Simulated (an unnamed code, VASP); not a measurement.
Se: VASP beside the unnamed code

INCAR

```
PREC = Accurate ; ENCUT = 400
EDIFF = 1E-8 ; ISMEAR = -1
SIGMA = 0.03 ; LREAL = False
LASPH = True ; NELM = 120
ALGO = Normal ; ISIF = 2
LWAVE = False ; LCHARG = False
GGA = CA ; LEFG = True
NBANDS = 16 ; GGA_COMPAT = False
```

KPOINTS

```
Automatic mesh
0
Gamma
  8 8 6
```

File POSCAR:

```
Se
1.0
    4.4422730712      0.0000000000      0.0000000000
   -2.2211365356      3.8471213302      0.0000000000
    0.0000000000      0.0000000000      4.9494500000
Se
3
Direct
    0.2170000000      0.0000000000      0.1666666667
    0.0000000000      0.2170000000      0.8333333333
    0.7830000000      0.7830000000      0.5000000000
```

Input for the unnamed code:

```yaml
crystal:
  lattice:
    - [4.4422730712, 0.0, 0.0]
    - [-2.2211365356, 3.8471213302, 0.0]
    - [0.0, 0.0, 4.94945]
  atoms:
    - { symbol: Se, position: [0.217, 0.0, 0.1666666667] }
    - { symbol: Se, position: [0.0, 0.217, 0.8333333333] }
    - { symbol: Se, position: [0.783, 0.783, 0.5] }
kpoints:
  mp_grid: { grid: [8, 8, 6] }
scf:
  occupations: { method: fermi_dirac, width: 0.03 }
hamiltonian:
  xc: lda
  pseudopotentials: { kind: all_electron, datasets: crystal }
output:
  forces: true
  stress: true
  eigenvalues: true
  efg: { contact_densities: true }
```

Change from the starting cell: equal xx and yy strain of +2 %, crystal datasets.

Alike in both runs: task electric field gradients; functional LDA; k mesh 8 × 8 × 6; occupations fermi-dirac, width 0.03 eV; no spin polarisation.

|  | VASP | unnamed code |
| --- | --- | --- |
| version | VASP 6.6.1 | unnamed code |
| potentials or method | VASP PAW LDA potentials, release 64 (Se), cutoff 400 eV | all-electron PAW with datasets made for the crystal, scalar-relativistic |

The unnamed code gave:

| Property | Result |
| --- | --- |
| gap on the k mesh at the Fermi level (eV) | 1.11 |
| pressure (GPa) | -0.4 |
| traceless stress, the component that is largest in VASP (GPa) | 0.92 |
| rms of the force components (eV/Å) | 0.286 |
| size of Vzz on the site where it differs most (V/Å²) | 519.4 |

**Question.** Estimate VASP's values.

**Answer.** gap on the k mesh at the Fermi level (eV): 1.09; pressure (GPa): -0.3; traceless stress, the component that is largest in VASP (GPa): 1.02; rms of the force components (eV/Å): 0.320; size of Vzz on the site where it differs most (V/Å²): 498.3.

LDA's correlation is that of Perdew and Zunger in VASP and of Perdew and Wang (1992) in the unnamed code. Atom by atom the forces differ by 0.034 eV/Å (rms over components). The unnamed code ran all-electron here, and VASP with PAW potentials.

How long it took:

|  | VASP | unnamed code |
| --- | --- | --- |
| wall time | not given | 10 s |
| run on | 1 core | 1 thread |
| processor | Intel Xeon 8259CL | Intel Xeon Platinum 8488C (Sapphire Rapids) |
| launch command | `mpirun -np 1 vasp_std > vasp.out` | `dft run input.yaml --threads 1 --pin off --max-ram 6144MiB --backend cpu --events-out ev --progress --plain --runs-dir out` |

Each run was timed once on a host shared with other jobs, which can slow it. A run may also have computed things that aren't shown. The unnamed code was a development build. These times show the scale of the cost.
